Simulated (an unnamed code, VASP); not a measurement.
Two plane-wave programs on Sn2TeO

```
Sn Te O
1.0
     4.79449    0.00000    0.00000
    -2.39725    4.15215    0.00000
     0.00000    0.00000    9.63923
Sn Te O
4 2 2
Direct
  0.66667 0.33333 0.41178
  0.33333 0.66667 0.58822
  0.33333 0.66667 0.91178
  0.66667 0.33333 0.08822
  0.00000 0.00000 0.00000
  0.00000 0.00000 0.50000
  0.66667 0.33333 0.75000
  0.33333 0.66667 0.25000
```

Change from the starting cell: species swapped into the YSnPt2 type (P6_3/mmc, No. 194).

Alike in both runs: task single point; functional PBE; k mesh 6 × 6 × 2; occupations gaussian, width 0.1 eV; no spin polarisation.

|  | VASP | unnamed code |
| --- | --- | --- |
| version | VASP 6.6.1 | unnamed code |
| potentials or method | VASP PAW PBE potentials, release 64 (Sn_d, Te, O) | scalar-relativistic, plane waves, PAW |
| plane-wave cutoff (eV) | 520 | 420 |
| valence electrons in the cell | 80 | 100 |

|  | VASP | unnamed code | unnamed code less VASP |
| --- | --- | --- | --- |
| gap on the k mesh at the Fermi level (eV) | none | none | - |
| pressure (GPa) | 5.3 | 5.4 | +0.04 |
| traceless stress, the component that is largest in VASP (GPa) | -8.72 | -8.70 | +0.022 |
| rms of the force components (eV/Å) | 0.801 | 0.801 | -0.0007 |

Atom by atom the forces differ by 0.001 eV/Å (rms over components). A gap of «none» marks a metal or a gap that the smearing closes. VASP's potentials hold 80 valence electrons a cell and the unnamed code's 100, so a difference there can come from the potentials and not from the codes.

Spin-orbit coupling is off throughout.

Cost of the runs:

|  | VASP | unnamed code |
| --- | --- | --- |
| wall time | not given | 9.2 s |
| run on | 1 core | 1 thread |
| processor | Intel Xeon 8259CL | Arm Neoverse V1 |
| launch command | `mpirun -np 1 vasp_std > vasp.out` | `dft run input.yaml --threads 1 --pin off --max-ram 2560MiB --backend cpu --events-out ev --progress --plain --runs-dir out` |

Each run was timed once on a shared host, so it is rough. A time includes anything else that the run computed. The unnamed code was a development build. These times show the scale of the cost.
